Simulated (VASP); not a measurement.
B, 3 atoms in the cell. Symmetry: P6/mmm, No. 191, hexagonal system. Conventional cell: a = 2.913 Å, b = 2.913 Å, c = 2.877 Å, α = 90.00°, β = 90.00°, γ = 120.00°. Within 3.0 Å of B (site symmetry 6/mmm) lie 20 B at 2.21 to 2.91 Å. B (site symmetry -6m2) has 9 B at 1.68 to 2.21 Å within 2.3 Å. This isn't the form of B at room conditions, which is rhombohedral.

- Program: VASP 6.6.1
- Task: single point
- Functional: revPBE
- Potentials or basis: VASP PAW PBE potentials, release 64 (B)
- Cutoff: 500 eV
- k mesh: 14 × 14 × 12
- Occupations: fermi-dirac, width 0.1 eV
- Spin: no spin polarisation
- Dipole correction: no
- Further INCAR settings: ALGO = Normal; EDIFF = 1e-06; NBANDS = 12

Potentials or basis: VASP PAW PBE potentials, release 64 (B).

Command:

```sh
$ cat potpaw_PBE.64/B/POTCAR > POTCAR
$ mpirun -np 1 vasp_std > vasp.out
```

Hardware: 1 thread of Intel(R) Xeon(R) Processor (Emerald Rapids), with other jobs on the host.

Q: How long does it take, and how much memory?

A: Run time: 31 s on 1 thread of Intel(R) Xeon(R) Processor (Emerald Rapids), on a shared host, peak memory 0.15 GiB. Counts: scf iterations 12, k points 168.
